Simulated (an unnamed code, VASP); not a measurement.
Two plane-wave programs on PbO

```
CELL_PARAMETERS angstrom
3.17937 0.00000 0.00000
0.00000 3.17937 0.00000
0.00000 0.00000 3.17937
ATOMIC_POSITIONS crystal
Pb 0.00000 0.00000 0.00000
O 0.50000 0.50000 0.50000
```

Alike in both runs: task single point; functional HSE06; k mesh 4 × 4 × 4; no spin polarisation.

```csv
,VASP,unnamed code
version,VASP 6.6.1,unnamed code
potentials or method,"VASP PAW PBE potentials, release 64 (Pb_d, O)","plane waves, PAW"
plane-wave cutoff (eV),520,420
occupations,"gaussian, width 0.01 eV",fixed
valence electrons in the cell,20,20
```

The unnamed code gave:

| Quantity | Value |
| --- | --- |
| gap on the k mesh at the Fermi level (eV) | 0.38 |
| pressure (GPa) | -1.2 |

Which values does VASP return?

gap on the k mesh at the Fermi level (eV): 0.39; pressure (GPa): -1.2.

The unnamed code's warnings: stress exchange threshold loose, stress scf threshold loose.

The k mesh is coarse, so the values compare programs but aren't converged. Neither program's run includes spin-orbit coupling.

Run times:

- unnamed code: 4.4 s of wall time on 4 threads of an Arm Neoverse V1, started by `dft run input.yaml --threads 4 --pin off --max-ram 3686MiB --backend cpu --events-out ev --progress --plain --runs-dir out`.

Each run was timed once on a shared host, so it is rough. A time includes anything else that the run computed. The unnamed code was a development build.
